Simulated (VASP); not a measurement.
Li, 1 atom in the cell. The structure is cubic, space group Fm-3m (No. 225). The conventional cell has a = 4.404 Å, b = 4.404 Å, c = 4.404 Å, α = 90.00°, β = 90.00°, γ = 90.00°. Li (site symmetry m-3m) has 12 Li at 3.11 Å within 4.1 Å. This isn't the form of Li at room conditions, which is bcc.

* Program: VASP 6.6.1
* Task: relaxation of cell and atoms
* Functional: PBEsol
* Potentials or basis: VASP PAW PBE potentials, release 64 (Li_sv)
* Cutoff: 750 eV
* k mesh: 14 × 14 × 14
* Occupations: fermi-dirac, width 0.1 eV
* Spin: no spin polarisation
* Dipole correction: no
* Further INCAR settings: ALGO = Normal; EDIFF = 1e-07; IBRION = 2; EDIFFG = -0.002; NSW = 100; ISIF = 3

Potentials or basis: VASP PAW PBE potentials, release 64 (Li_sv).

The run is started by

```sh
$ cat potpaw_PBE.64/Li_sv/POTCAR > POTCAR
$ mpirun -np 1 vasp_std > vasp.out
```

Hardware: 1 thread of Intel Xeon 8259CL, on a shared host.

Q: How long does it take, and how much memory?

A: It took 30 s on 1 thread of Intel Xeon 8259CL, with other jobs on the host, peak memory 0.15 GiB. Counts: scf iterations 28, k points 104, ion steps 3.
